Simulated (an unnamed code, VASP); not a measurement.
## Two plane-wave programs on InP

Contents of INCAR:

```
PREC = Accurate
ENCUT = 500
EDIFF = 1E-6
ISMEAR = 0
SIGMA = 0.1
LREAL = False
LASPH = True
NELM = 120
ALGO = Normal
ISIF = 2
LWAVE = False
LCHARG = False
GGA = PE
NBANDS = 16
GGA_COMPAT = False
```

File KPOINTS:

```
Automatic mesh
0
Gamma
  12 12 12
```

File POSCAR:

```
InP
1.0
    0.0000000000      2.9743675500      2.9743675500
    2.9743675500      0.0000000000      2.9743675500
    2.9743675500      2.9743675500      0.0000000000
In P
1 1
Direct
    0.0000000000      0.0000000000      0.0000000000
    0.5000000000      0.5000000000      0.5000000000
```

Input for the unnamed code:

```yaml
crystal:
  lattice:
    - [0.0, 2.97436755, 2.97436755]
    - [2.97436755, 0.0, 2.97436755]
    - [2.97436755, 2.97436755, 0.0]
  atoms:
    - { symbol: In, position: [0.0, 0.0, 0.0] }
    - { symbol: P, position: [0.5, 0.5, 0.5] }
basis:
  ecutwfc: 420
kpoints:
  mp_grid: { grid: [12, 12, 12] }
hamiltonian:
  xc: pbe
scf:
  occupations: { method: gaussian, width: 0.1 }
output:
  forces: true
  stress: true
  eigenvalues: true
  populations: true
```

Alike in both runs: task single point; functional PBE; k mesh 12 × 12 × 12; occupations gaussian, width 0.1 eV; no spin polarisation.

```csv
,VASP,unnamed code
version,VASP 6.6.1,unnamed code
potentials or method,"VASP PAW PBE potentials, release 64 (In_d, P)","scalar-relativistic, plane waves, PAW"
plane-wave cutoff (eV),500,420
valence electrons in the cell,18,18
```

|  | VASP | unnamed code | unnamed code less VASP |
| --- | --- | --- | --- |
| gap on the k mesh at the Fermi level (eV) | none | none | - |
| pressure (GPa) | -9.3 | -9.2 | +0.04 |

A gap of «none» marks a metal or a gap that the smearing closes. With one functional, cell and mesh, what is left measures potentials, basis and numerics.
